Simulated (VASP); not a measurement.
# SiC (F-43m) in VASP: relaxation of cell and atoms with PBE+D3(BJ)

Aim: the relaxation of cell and atoms of SiC with PBE+D3(BJ).

Program: VASP 6.6.1. These are calculated values, not measurements. Logs are shortened: lines on timing, memory, paths and dates and some standing lists are left out, and cuts for length are marked.

**1. The cell of the first run**

Symmetry: F-43m, No. 216, cubic system. The conventional cell has a = 4.380 Å, b = 4.380 Å, c = 4.380 Å, α = 90.00°, β = 90.00°, γ = 90.00°. Si (site symmetry -43m) has 4 C at 1.90 Å within 2.5 Å. C (site symmetry -43m) has 4 Si at 1.90 Å within 2.5 Å.

**2. Relaxation of cell and atoms, PBE+D3(BJ)**

File INCAR:

```
SYSTEM = SiC
PREC = Accurate
ENCUT = 600
EDIFF = 1E-7
ISMEAR = 0
SIGMA = 0.02
LREAL = .False.
LASPH = .True.
NELM = 120
ALGO = Normal
ISIF = 3
LWAVE = .False.
LCHARG = .False.
GGA = PE
IVDW = 12
IBRION = 2
NSW = 70
EDIFFG = -0.005
GGA_COMPAT = .False.
NELMIN = 4
```

File KPOINTS:

```
regular mesh
0
Gamma
  10 10 10
  0 0 0
```

File POSCAR:

```
SiC
1.0
    0.0000000000      2.1898675892      2.1898675892
    2.1898675892      0.0000000000      2.1898675892
    2.1898675892      2.1898675892      0.0000000000
Si C
1 1
Direct
    0.0000000000      0.0000000000      0.0000000000
    0.2500000000      0.2500000000      0.2500000000
```

Potentials or basis: VASP PAW PBE potentials, release 64 (Si, C).

Command:

```bash
> cat potpaw_PBE.64/Si/POTCAR potpaw_PBE.64/C/POTCAR > POTCAR
> mpirun -np 1 vasp_std > vasp.out
```

OUTCAR:

```text
SYSTEM = SiC
   PREC = Accurate
   ENCUT = 600
   EDIFF = 1E-7
   ISMEAR = 0
   LREAL = .False.
   LASPH = .True.
   NELM = 120
   ISIF = 3
   GGA = PE
   IVDW = 12
   IBRION = 2
   NSW = 70
   EDIFFG = -0.005
   NELMIN = 4
 IVDW          = 12

 ion  position               nearest neighbor table
   1  0.000  0.000  0.000-   2 1.90   2 1.90   2 1.90   2 1.90
   2  0.250  0.250  0.250-   1 1.90   1 1.90   1 1.90   1 1.90

  LATTYP: Found a face centered cubic cell.
 ALAT       =     4.3797351784

  Lattice vectors:

 A1 = (   0.0000000000,   2.1898675892,   2.1898675892)
 A2 = (   2.1898675892,   0.0000000000,   2.1898675892)
 A3 = (   2.1898675892,   2.1898675892,   0.0000000000)

Analysis of symmetry for initial positions (statically):
=====================================================================
 Subroutine PRICEL returns:
 Original cell was already a primitive cell.

 Routine SETGRP: Setting up the symmetry group for a
 face centered cubic supercell.

 Subroutine GETGRP returns: Found 24 space group operations
 (whereof 24 operations were pure point group operations)
 out of a pool of 48 trial point group operations.

The static configuration has the point symmetry T_d .

Analysis of symmetry for dynamics (positions and initial velocities):
=====================================================================
 Subroutine PRICEL returns:
 Original cell was already a primitive cell.

 Routine SETGRP: Setting up the symmetry group for a
 face centered cubic supercell.

 Subroutine GETGRP returns: Found 24 space group operations
 (whereof 24 operations were pure point group operations)
 out of a pool of 48 trial point group operations.

The dynamic configuration has the point symmetry T_d .

 Subroutine INISYM returns: Found 24 space group operations
 (whereof 24 operations are pure point group operations),
 and found     1 'primitive' translations

----------------------------------------------------------------------------------------

                                     Primitive cell

  volume of cell :      21.0031

  direct lattice vectors                    reciprocal lattice vectors
     0.000000000  2.189867589  2.189867589    -0.228324307  0.228324307  0.228324307
     2.189867589  0.000000000  2.189867589     0.228324307 -0.228324307  0.228324307
     2.189867589  2.189867589  0.000000000     0.228324307  0.228324307 -0.228324307

  length of vectors
     3.096940444  3.096940444  3.096940444     0.395469301  0.395469301  0.395469301

  position of ions in fractional coordinates (direct lattice)
     0.000000000  0.000000000  0.000000000
     0.250000000  0.250000000  0.250000000

  ion indices of the primitive-cell ions
   primitive index   ion index
                 1           1
                 2           2

----------------------------------------------------------------------------------------

 KPOINTS: regular mesh

Automatic generation of k-mesh.
 Grid dimensions read from file:
 generate k-points for:   10   10   10

 Generating k-lattice:

  Cartesian coordinates                     Fractional coordinates (reciprocal lattice)
    -0.022832431  0.022832431  0.022832431     0.100000000  0.000000000  0.000000000
     0.022832431 -0.022832431  0.022832431     0.000000000  0.100000000  0.000000000
     0.022832431  0.022832431 -0.022832431     0.000000000  0.000000000  0.100000000

  Length of vectors
     0.039546930  0.039546930  0.039546930

  Shift w.r.t. Gamma in fractional coordinates (k-lattice)
     0.000000000  0.000000000  0.000000000

 Subroutine IBZKPT returns following result:
 ===========================================

 Found     47 irreducible k-points:

 Following reciprocal coordinates:
            Coordinates               Weight
  0.000000  0.000000  0.000000      1.000000
  0.100000  0.000000  0.000000      8.000000
  0.200000  0.000000  0.000000      8.000000
  0.300000  0.000000  0.000000      8.000000
  0.400000  0.000000  0.000000      8.000000
  0.500000  0.000000  0.000000      4.000000
[... 16 lines left out ...]
  0.300000  0.300000  0.000000      6.000000
  0.400000  0.300000  0.000000     24.000000
 [... further k-points ...]
   k-points           NKPTS =     47   k-points in BZ     NKDIM =     47   number of bands    NBANDS=      8
   number of dos      NEDOS =    301   number of ions     NIONS =      2
   total plane-waves  NPLWV =  21952
   dimension x,y,z NGX =    28 NGY =   28 NGZ =   28
   dimension x,y,z NGXF=    56 NGYF=   56 NGZF=   56
   ions per type =               1   1
   NGX,Y,Z   is equivalent  to a cutoff of  15.03, 15.03, 15.03 a.u.
   NGXF,Y,Z  is equivalent  to a cutoff of  30.06, 30.06, 30.06 a.u.
 SYSTEM =  SiC
   PREC   = accura    normal or accurate (medium, high low for compatibility)
   ISTART =      0    job   : 0-new  1-cont  2-samecut
   ICHARG =      2    charge: 1-file 2-atom 10-const
   ISPIN  =      1    spin polarized calculation?
   LNONCOLLINEAR =      F non collinear calculations
   LSORBIT =      F    spin-orbit coupling
   LASPH  =      T    aspherical Exc in radial PAW
   ENCUT  =  600.0 eV  44.10 Ry    6.64 a.u.   6.19  6.19  6.19*2*pi/ulx,y,z
   NELM   =    120;   NELMIN=  4; NELMDL= -5     # of ELM steps
   EDIFF  = 0.1E-06   stopping-criterion for ELM
   LREAL  =      F    real-space projection
   EDIFFG = -.5E-02   stopping-criterion for IOM
   NSW    =     70    number of steps for IOM
   IBRION =      2    ionic relax: 0-MD 1-quasi-New 2-CG
   NFREE  =      1    steps in history (QN), initial steepest desc. (CG)
   ISIF   =      3    stress and relaxation
   ISYM   =      2    0-nonsym 1-usesym 2-fastsym
   POTIM  = 0.5000    time-step for ionic-motion
   TEBEG  =    0.0;   TEEND  =   0.0 temperature during run
   PSTRESS=    0.0 pullay stress
   NELECT =       8.0000    total number of electrons
   NUPDOWN=      -1.0000    fix difference up-down
   EMIN   =  10.00;   EMAX   =-10.00  energy-range for DOS
   EFERMI =   0.00;   METHOD = LEGACY
   ISMEAR =     0;   SIGMA  =   0.02  broadening in eV -4-tet -1-fermi 0-gaus
   EFERMI_NEDOS =   21; number of points for ismear=-14 and -15
   IALGO  =     38    algorithm
   IMIX   =      4    mixing-type and parameters
     AMIX     =   0.40;   BMIX     =  1.00
     AMIX_MAG =   1.60;   BMIX_MAG =  1.00
  volume/ion in A,a.u.               =      10.50        70.87
  Fermi-wavevector in a.u.,A,eV,Ry     =   1.186707  2.242552 19.160736  1.408274
  Thomas-Fermi vector in A             =   2.322874
   LORBIT       =      0    0 simple, 1 ext, 2 COOP (PROOUT), +10 PAW based schemes
   GGA     = PE    functional components
   LHFCALC =     F    Hartree Fock is set to
   AEXX    =    0.0000 exact exchange contribution
   IVDW    =    12    specifies the selected vdW correction
   LEPSILON=     F    determine dielectric tensor
   LRPA    =     F    only Hartree local field effects (RPA)
 conjugate gradient relaxation of ions
 non-spin polarized calculation
 Gauss-broadening in eV      SIGMA  =   0.02
  energy-cutoff  :      600.00
  volume of cell :       21.00
 maximum number of plane-waves:       725
 NGX is ok and might be reduce to    28

--------------------------------------- Ionic step        1  -------------------------------------------

 number of electron       8.0000000 magnetization

 Free energy of the ion-electron system (eV)
  ---------------------------------------------------
  ext. energy  EPLUGINS =         0.00000000
  ---------------------------------------------------
  free energy    TOTEN  =       -15.06218798 eV

  energy without entropy =      -15.06218798  energy(sigma->0) =      -15.06218798

------------------------ aborting loop because EDIFF is reached ----------------------------------------

 Edisp (eV)   -0.59330

 E8    (eV) :    -0.2230

  FORCE on cell =-STRESS in cart. coord.  units (eV):
  Direction    XX          YY          ZZ          XY          YZ          ZX
  --------------------------------------------------------------------------------------
  -------------------------------------------------------------------------------------
  Total      -0.61763    -0.61763    -0.61763     0.00000     0.00000    -0.00000
  in kB     -47.11475   -47.11475   -47.11475     0.00000     0.00000    -0.00000
  external pressure =      -47.11 kB  Pullay stress =        0.00 kB
[... 61 lines left out ...]
  energy  without entropy=      -15.6550352904  energy(sigma->0) =      -15.65503529

--------------------------------------- Ionic step        3  -------------------------------------------

 number of electron       8.0000000 magnetization

 Free energy of the ion-electron system (eV)
  ---------------------------------------------------
  ext. energy  EPLUGINS =         0.00000000
  ---------------------------------------------------
  free energy    TOTEN  =       -15.05578474 eV

  energy without entropy =      -15.05578474  energy(sigma->0) =      -15.05578474

 E-fermi :   8.2911     XC(G=0): -11.3881

 val. band max:        8.1885067998   @ k =   0.0000   0.0000   0.0000
 cond. band min:       9.5392213716   @ k =   0.5000   0.5000   0.0000
 fundamental gap:      1.3507145718
 Fermi energy:         8.2911379885

 k-point     1 :       0.0000    0.0000    0.0000
  band No.  band energies     occupation
      1      -7.2721      2.00000
      2       8.1885      2.00000
      3       8.1885      2.00000
      4       8.1885      2.00000
      5      14.5081      0.00000
      6      15.5478      0.00000
      7      15.5478      0.00000
      8      15.5478      0.00000
[... 243 lines left out ...]
 k-point    24 :       0.4000    0.3000    0.0000
  band No.  band energies     occupation
      1      -4.1117      2.00000
      2       2.6006      2.00000
      3       5.0231      2.00000
      4       5.5528      2.00000
      5      11.0645      0.00000
      6      13.8445      0.00000
      7      19.8899      0.00000
      8      20.1908      0.00000

 [... further k-points ...]

------------------------ aborting loop because EDIFF is reached ----------------------------------------

 Edisp (eV)   -0.60666

 E8    (eV) :    -0.2280

  FORCE on cell =-STRESS in cart. coord.  units (eV):
  Direction    XX          YY          ZZ          XY          YZ          ZX
  --------------------------------------------------------------------------------------
  -------------------------------------------------------------------------------------
  Total      -0.00098    -0.00098    -0.00098    -0.00000    -0.00000     0.00000
  in kB      -0.07649    -0.07649    -0.07649    -0.00000    -0.00000     0.00000
  external pressure =       -0.08 kB  Pullay stress =        0.00 kB
[... 17 lines left out ...]
  FREE ENERGIE OF THE ION-ELECTRON SYSTEM (eV)
  ---------------------------------------------------
  free  energy   TOTEN  =       -15.6624426273 eV

  energy  without entropy=      -15.6624426273  energy(sigma->0) =      -15.66244263

 reached required accuracy - stopping structural energy minimisation
```

It took 47 s on 1 thread of Intel Xeon 8481C, shared host; peak memory 0.17 GiB.

Results:

| Property | Result |
| --- | --- |
| Free energy | -15.6624 eV |
| Relaxed volume | 10.27 Å³/atom |
| Relaxed cell | a = 3.074 Å, b = 3.074 Å, c = 3.074 Å, α = 60.00°, β = 60.00°, γ = 60.00° |
| Space group after relaxing (to 0.1 Å) | F-43m (No. 216) |
| Energy gained by relaxing | 3.5 meV/atom |
| Ionic steps | 3 |
| Pressure after relaxing | 0.0 GPa |
| Band gap on the k mesh | 1.35 eV (least direct gap 4.55 eV) |
| Dispersion energy per atom | -0.303 eV |

Step by step:
```tsv
step	energy change (eV)	largest force (eV/Å)	pressure (GPa)	volume (Å³)
1	0.0000	0.0000	-4.71	21.00
2	0.0005	0.0000	5.25	20.08
3	-0.0070	0.0000	-0.01	20.54
```

Final structure:
```
CELL_PARAMETERS angstrom
0.00000 2.17368 2.17368
2.17368 0.00000 2.17368
2.17368 2.17368 0.00000
ATOMIC_POSITIONS crystal
Si 0.00000 0.00000 0.00000
C 0.25000 0.25000 0.25000
```

Levels at points of the mesh, in eV from the valence-band top:
```csv
k point,band 2,band 3,band 4,band 5,band 6,band 7
"(0.00, 0.00, 0.00)",0.00,0.00,0.00,6.32,7.36,7.36
"(0.50, 0.00, 0.00)",-8.57,-1.05,-1.05,5.50,7.26,7.26
"(0.50, 0.50, 0.00)",-7.82,-3.20,-3.20,1.35,4.35,14.12
```

A k mesh can miss the band edges.
